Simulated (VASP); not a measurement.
# LiNbO3 (R3c) in VASP: relaxation of cell and atoms with PBE

Aim: the relaxation of cell and atoms of LiNbO3 with PBE.

Everything below comes from runs of VASP 6.6.1. Logs are shortened: lines on timing, memory, paths and dates and some standing lists are left out, and cuts for length are marked.

### Step 1. The cell of the first run

It takes space group R3c (No. 161, trigonal). The conventional cell has a = 5.195 Å, b = 5.195 Å, c = 14.017 Å, α = 90.00°, β = 90.00°, γ = 120.00°. Within 2.8 Å of Li (site symmetry 3) lie 6 O at 2.09 to 2.25 Å. Nb (site symmetry 3) has 6 O at 1.89 to 2.15 Å within 2.5 Å. O (site symmetry 1) has 2 Nb at 1.89 to 2.15 Å and 2 Li at 2.09 to 2.25 Å within 2.5 Å.

### Step 2. Relaxation of cell and atoms, PBE

INCAR

```
SYSTEM = LiNbO3
PREC = Accurate
ENCUT = 600
EDIFF = 1E-7
ISMEAR = -1
SIGMA = 0.02
LREAL = .False.
LASPH = .True.
NELM = 60
ALGO = Normal
ISIF = 3
LWAVE = .False.
LCHARG = .False.
GGA = PE
IBRION = 2
NSW = 80
EDIFFG = -0.005
```

KPOINTS

```
regular mesh
0
Gamma
  6 6 6
  0 0 0
```

POSCAR

```
LiNbO3
1.0
    2.5973073000      1.4995560688      4.6724046667
   -2.5973073000      1.4995560688      4.6724046667
    0.0000000000     -2.9991121376      4.6724046667
Li Nb O
2 2 6
Direct
    0.7830000000      0.7830000000      0.7830000000
    0.2830000000      0.2830000000      0.2830000000
    0.5000000000      0.5000000000      0.5000000000
    1.0000000000      1.0000000000      0.0000000000
    0.6110000000      0.2190000000      0.8590000000
    0.8590000000      0.6110000000      0.2190000000
    0.1110000000      0.3590000000      0.7190000000
    0.2190000000      0.8590000000      0.6110000000
    0.7190000000      0.1110000000      0.3590000000
    0.3590000000      0.7190000000      0.1110000000
```

Potentials or basis: VASP PAW PBE potentials, release 64 (Li_sv, Nb_sv, O).

Run with:

```sh
> cat potpaw_PBE.64/Li_sv/POTCAR potpaw_PBE.64/Nb_sv/POTCAR potpaw_PBE.64/O/POTCAR > POTCAR
> mpirun -np 1 vasp_std > vasp.out
```

OUTCAR:

```text
SYSTEM = LiNbO3
   PREC = Accurate
   ENCUT = 600
   EDIFF = 1E-7
   ISMEAR = -1
   LREAL = .False.
   LASPH = .True.
   NELM = 60
   ISIF = 3
   GGA = PE
   IBRION = 2
   NSW = 80
   EDIFFG = -0.005

 ion  position               nearest neighbor table
   1  0.783  0.783  0.783-  10 2.09   9 2.09   7 2.09   6 2.25   8 2.25   5 2.25
   2  0.283  0.283  0.283-   8 2.09   5 2.09   6 2.09   7 2.25  10 2.25   9 2.25
   3  0.500  0.500  0.500-   6 1.89   5 1.89   8 1.89   7 2.15  10 2.15   9 2.15
   4  0.000  0.000  0.000-   7 1.89   9 1.89  10 1.89   6 2.15   8 2.15   5 2.15
   5  0.611  0.219  0.859-   3 1.89   2 2.09   4 2.15   1 2.25
   6  0.859  0.611  0.219-   3 1.89   2 2.09   4 2.15   1 2.25
   7  0.111  0.359  0.719-   4 1.89   1 2.09   3 2.15   2 2.25
   8  0.219  0.859  0.611-   3 1.89   2 2.09   4 2.15   1 2.25
   9  0.719  0.111  0.359-   4 1.89   1 2.09   3 2.15   2 2.25
  10  0.359  0.719  0.111-   4 1.89   1 2.09   3 2.15   2 2.25

  LATTYP: Found a trigonal (rhomboedric) cell.
 ALAT       =     5.5521202242
 COS(alpha) =     0.5623177396

  Lattice vectors:

 A1 = (   2.5973073000,   1.4995560688,   4.6724046667)
 A2 = (  -2.5973073000,   1.4995560688,   4.6724046667)
 A3 = (   0.0000000000,  -2.9991121376,   4.6724046667)

Analysis of symmetry for initial positions (statically):
=====================================================================
 Subroutine PRICEL returns:
 Original cell was already a primitive cell.

 Routine SETGRP: Setting up the symmetry group for a
 trigonal (rhombohedral) supercell.

 Subroutine GETGRP returns: Found  6 space group operations
 (whereof  3 operations were pure point group operations)
 out of a pool of 12 trial point group operations.

The static configuration has the point symmetry C_3 .
 The point group associated with its full space group is C_3v.

Analysis of symmetry for dynamics (positions and initial velocities):
=====================================================================
 Subroutine PRICEL returns:
 Original cell was already a primitive cell.

 Routine SETGRP: Setting up the symmetry group for a
 trigonal (rhombohedral) supercell.

 Subroutine GETGRP returns: Found  6 space group operations
 (whereof  3 operations were pure point group operations)
 out of a pool of 12 trial point group operations.

The dynamic configuration has the point symmetry C_3 .
 The point group associated with its full space group is C_3v.

 Subroutine INISYM returns: Found  6 space group operations
 (whereof  3 operations are pure point group operations),
 and found     1 'primitive' translations

----------------------------------------------------------------------------------------

                                     Primitive cell

  volume of cell :     109.1887

  direct lattice vectors                    reciprocal lattice vectors
     2.597307300  1.499556069  4.672404667     0.192507063  0.111144005  0.071340853
    -2.597307300  1.499556069  4.672404667    -0.192507063  0.111144005  0.071340853
     0.000000000 -2.999112138  4.672404667     0.000000000 -0.222288009  0.071340853

  length of vectors
     5.552120224  5.552120224  5.552120224     0.233455513  0.233455513  0.233455513

  position of ions in fractional coordinates (direct lattice)
     0.783000000  0.783000000  0.783000000
     0.283000000  0.283000000  0.283000000
     0.500000000  0.500000000  0.500000000
     0.000000000  0.000000000  0.000000000
     0.611000000  0.219000000  0.859000000
     0.859000000  0.611000000  0.219000000
     0.111000000  0.359000000  0.719000000
     0.219000000  0.859000000  0.611000000
     0.719000000  0.111000000  0.359000000
     0.359000000  0.719000000  0.111000000

  ion indices of the primitive-cell ions
   primitive index   ion index
                 1           1
                 2           2
                 3           3
                 4           4
                 5           5
                 6           6
                 7           7
                 8           8
                 9           9
                10          10

----------------------------------------------------------------------------------------

 KPOINTS: regular mesh

Automatic generation of k-mesh.
 Grid dimensions read from file:
 generate k-points for:    6    6    6

 Generating k-lattice:

  Cartesian coordinates                     Fractional coordinates (reciprocal lattice)
     0.032084510  0.018524001  0.011890142     0.166666667  0.000000000  0.000000000
    -0.032084510  0.018524001  0.011890142     0.000000000  0.166666667  0.000000000
     0.000000000 -0.037048002  0.011890142     0.000000000  0.000000000  0.166666667

  Length of vectors
     0.038909252  0.038909252  0.038909252

  Shift w.r.t. Gamma in fractional coordinates (k-lattice)
     0.000000000  0.000000000  0.000000000

 Subroutine IBZKPT returns following result:
 ===========================================

 Found     32 irreducible k-points:

 Following reciprocal coordinates:
            Coordinates               Weight
  0.000000  0.000000  0.000000      1.000000
  0.166667 -0.000000  0.000000      6.000000
  0.333333 -0.000000  0.000000      6.000000
  0.500000 -0.000000  0.000000      3.000000
  0.166667  0.166667  0.000000      6.000000
  0.333333  0.166667  0.000000     12.000000
[... 16 lines left out ...]
  0.500000  0.500000  0.166667      6.000000
 -0.333333  0.500000  0.166667     12.000000
 [... further k-points ...]
   k-points           NKPTS =     32   k-points in BZ     NKDIM =     32   number of bands    NBANDS=     40
   number of dos      NEDOS =    301   number of ions     NIONS =     10
   total plane-waves  NPLWV = 110592
   dimension x,y,z NGX =    48 NGY =   48 NGZ =   48
   dimension x,y,z NGXF=    96 NGYF=   96 NGZF=   96
   ions per type =               2   2   6
   NGX,Y,Z   is equivalent  to a cutoff of  14.37, 14.37, 14.37 a.u.
   NGXF,Y,Z  is equivalent  to a cutoff of  28.75, 28.75, 28.75 a.u.
 SYSTEM =  LiNbO3
   PREC   = accura    normal or accurate (medium, high low for compatibility)
   ISTART =      0    job   : 0-new  1-cont  2-samecut
   ICHARG =      2    charge: 1-file 2-atom 10-const
   ISPIN  =      1    spin polarized calculation?
   LNONCOLLINEAR =      F non collinear calculations
   LSORBIT =      F    spin-orbit coupling
   LASPH  =      T    aspherical Exc in radial PAW
   ENCUT  =  600.0 eV  44.10 Ry    6.64 a.u.  11.09 11.09 11.09*2*pi/ulx,y,z
   NELM   =     60;   NELMIN=  2; NELMDL= -5     # of ELM steps
   EDIFF  = 0.1E-06   stopping-criterion for ELM
   LREAL  =      F    real-space projection
   EDIFFG = -.5E-02   stopping-criterion for IOM
   NSW    =     80    number of steps for IOM
   IBRION =      2    ionic relax: 0-MD 1-quasi-New 2-CG
   NFREE  =      1    steps in history (QN), initial steepest desc. (CG)
   ISIF   =      3    stress and relaxation
   ISYM   =      2    0-nonsym 1-usesym 2-fastsym
   POTIM  = 0.5000    time-step for ionic-motion
   TEBEG  =    0.0;   TEEND  =   0.0 temperature during run
   PSTRESS=    0.0 pullay stress
   NELECT =      68.0000    total number of electrons
   NUPDOWN=      -1.0000    fix difference up-down
   EMIN   =  10.00;   EMAX   =-10.00  energy-range for DOS
   EFERMI =   0.00;   METHOD = LEGACY
   ISMEAR =    -1;   SIGMA  =   0.02  broadening in eV -4-tet -1-fermi 0-gaus
   EFERMI_NEDOS =   21; number of points for ismear=-14 and -15
   IALGO  =     38    algorithm
   IMIX   =      4    mixing-type and parameters
     AMIX     =   0.40;   BMIX     =  1.00
     AMIX_MAG =   1.60;   BMIX_MAG =  1.00
  volume/ion in A,a.u.               =      10.92        73.68
  Fermi-wavevector in a.u.,A,eV,Ry     =   1.398037  2.641906 26.592675  1.954506
  Thomas-Fermi vector in A             =   2.521234
   LORBIT       =      0    0 simple, 1 ext, 2 COOP (PROOUT), +10 PAW based schemes
   GGA     = PE    functional components
   LHFCALC =     F    Hartree Fock is set to
   AEXX    =    0.0000 exact exchange contribution
   IVDW    =     0    specifies the selected vdW correction
   LEPSILON=     F    determine dielectric tensor
   LRPA    =     F    only Hartree local field effects (RPA)
 conjugate gradient relaxation of ions
 non-spin polarized calculation
  energy-cutoff  :      600.00
  volume of cell :      109.19
 maximum number of plane-waves:      3678
 NGX is ok and might be reduce to    48
   NGX = 23   NGY = 23   NGZ = 23

--------------------------------------- Ionic step        1  -------------------------------------------

 number of electron      67.9999997 magnetization

 Free energy of the ion-electron system (eV)
  ---------------------------------------------------
  ext. energy  EPLUGINS =         0.00000000
  ---------------------------------------------------
  free energy    TOTEN  =       -80.04994284 eV

  energy without entropy =      -80.04994284  energy(sigma->0) =      -80.04994284

------------------------ aborting loop because EDIFF is reached ----------------------------------------

  FORCE on cell =-STRESS in cart. coord.  units (eV):
  Direction    XX          YY          ZZ          XY          YZ          ZX
  --------------------------------------------------------------------------------------
  -------------------------------------------------------------------------------------
  Total       -1.3727975     -1.3727975     -0.9983705      0.0000000     -0.0000000      0.0000000
  in kB      -20.1437033    -20.1437033    -14.6495592      0.0000000     -0.0000000      0.0000000
  external PRESSURE =     -18.3123219 kB  Pullay stress =       0.0000000 kB
[... 113 lines left out ...]
  FREE ENERGIE OF THE ION-ELECTRON SYSTEM (eV)
  ---------------------------------------------------
  free  energy   TOTEN  =       -80.0574084492 eV

  energy  without entropy=      -80.0574084492  energy(sigma->0) =      -80.05740845

[... ionic steps 4 to 18 ...]

--------------------------------------- Ionic step       19  -------------------------------------------

 number of electron      67.9999995 magnetization

------------------------ aborting loop because EDIFF is reached ----------------------------------------
[... 83 lines left out ...]
--------------------------------------- Ionic step       21  -------------------------------------------

 number of electron      67.9999995 magnetization

 Free energy of the ion-electron system (eV)
  ---------------------------------------------------
  ext. energy  EPLUGINS =         0.00000000
  ---------------------------------------------------
  free energy    TOTEN  =       -80.05854700 eV

  energy without entropy =      -80.05854700  energy(sigma->0) =      -80.05854700

 E-fermi :   3.8415     XC(G=0): -10.6941

 val. band max:        3.3646991472   @ k =   0.1667   0.1667   0.1667
 cond. band min:       6.9131335889   @ k =   0.5000   0.3333   0.0000
 fundamental gap:      3.5484344417
 Fermi energy:         3.8414985109

 k-point     1 :       0.0000    0.0000    0.0000
  band No.  band energies     occupation
      1     -50.8678      2.00000
      2     -50.8542      2.00000
      3     -39.2770      2.00000
      4     -39.2746      2.00000
      5     -27.1432      2.00000
      6     -27.1432      2.00000
[... 1021 lines left out ...]
     39       8.4446      0.00000
     40       8.6031      0.00000

 [... further k-points ...]
[... 5 lines left out ...]
  --------------------------------------------------------------------------------------
  -------------------------------------------------------------------------------------
  Total       -0.0072249     -0.0072249     -0.0083335      0.0000000     -0.0000000      0.0000000
  in kB       -0.1067509     -0.1067509     -0.1231306      0.0000000     -0.0000000      0.0000000
  external PRESSURE =      -0.1122108 kB  Pullay stress =       0.0000000 kB
[... 25 lines left out ...]
  FREE ENERGIE OF THE ION-ELECTRON SYSTEM (eV)
  ---------------------------------------------------
  free  energy   TOTEN  =       -80.0585470024 eV

  energy  without entropy=      -80.0585470024  energy(sigma->0) =      -80.05854700

 reached required accuracy - stopping structural energy minimisation
```

Wall time 54 min (1 thread of Oxide Virtual Turin-like, shared host); peak memory 0.39 GiB.

Results:

```yaml
Free_energy: -80.0585 eV
Relaxed_volume: 10.84 Å³/atom
Relaxed_cell: a = 5.542 Å, b = 5.542 Å, c = 5.542 Å, α = 55.74°, β = 55.74°, γ = 55.74°
Space_group_after_relaxing_to_0.05_Å: R3c (No. 161)
Energy_gained_by_relaxing: 0.9 meV/atom
Ionic_steps: 21
Pressure_after_relaxing: 0.0 GPa
Largest_force_after_relaxing: 0.004 eV/Å
Band_gap_on_the_k_mesh: 3.55 eV, indirect (least direct gap 3.57 eV)
```

Forces on the atoms (eV/Å):
```
Li   0.000  0.000 -0.004
Li   0.000  0.000 -0.004
Nb   0.000  0.000  0.000
Nb   0.000  0.000  0.000
O   -0.001  0.002  0.001
O   -0.002 -0.002  0.001
O    0.002 -0.002  0.001
O    0.002  0.000  0.001
O    0.001  0.002  0.001
O   -0.002  0.000  0.001
```

Step by step:
```tsv
step	energy change (eV)	largest force (eV/Å)	pressure (GPa)	volume (Å³)
1	0.0000	0.2033	-1.83	109.19
2	0.0103	0.2911	3.19	107.23
3	-0.0075	0.0354	0.09	108.41
4	-0.0075	0.0337	0.13	108.39
5	-0.0078	0.0269	0.07	108.46
6	-0.0080	0.0263	-0.01	108.56
7	-0.0080	0.0262	-0.02	108.57
8	-0.0082	0.0234	-0.14	108.58
9	-0.0082	0.0275	-0.23	108.58
10	-0.0083	0.0272	-0.19	108.55
11	-0.0084	0.0278	-0.06	108.44
12	-0.0084	0.0291	0.21	108.24
13	-0.0085	0.0282	0.03	108.37
14	-0.0085	0.0233	0.04	108.38
15	-0.0085	0.0095	0.07	108.39
16	-0.0085	0.0227	0.12	108.41
17	-0.0086	0.0106	0.09	108.40
18	-0.0086	0.0061	-0.01	108.44
19	-0.0086	0.0059	-0.02	108.45
20	-0.0086	0.0054	-0.02	108.45
21	-0.0086	0.0042	-0.01	108.44
```

Final structure:
```cif
data_structure
_symmetry_space_group_name_H-M 'P 1'
_symmetry_Int_Tables_number 1
_cell_length_a 5.5415
_cell_length_b 5.5415
_cell_length_c 5.5415
_cell_angle_alpha 55.738
_cell_angle_beta 55.738
_cell_angle_gamma 55.738
_cell_volume 108.44
loop_
_atom_site_label
_atom_site_type_symbol
_atom_site_fract_x
_atom_site_fract_y
_atom_site_fract_z
_atom_site_occupancy
Li1 Li 0.78187 0.78187 0.78187 1
Li2 Li 0.28187 0.28187 0.28187 1
Nb1 Nb 0.50024 0.50024 0.50024 1
Nb2 Nb 0.00024 0.00024 0.00024 1
O1 O 0.61017 0.22090 0.85881 1
O2 O 0.85881 0.61017 0.22090 1
O3 O 0.11017 0.35881 0.72090 1
O4 O 0.22090 0.85881 0.61017 1
O5 O 0.72090 0.11017 0.35881 1
O6 O 0.35881 0.72090 0.11017 1
```

Caveat: the cutoff is under 1.25 times the usual one of these potentials, so pressure, stress and relaxed cells hold a basis-set (Pulay) error.
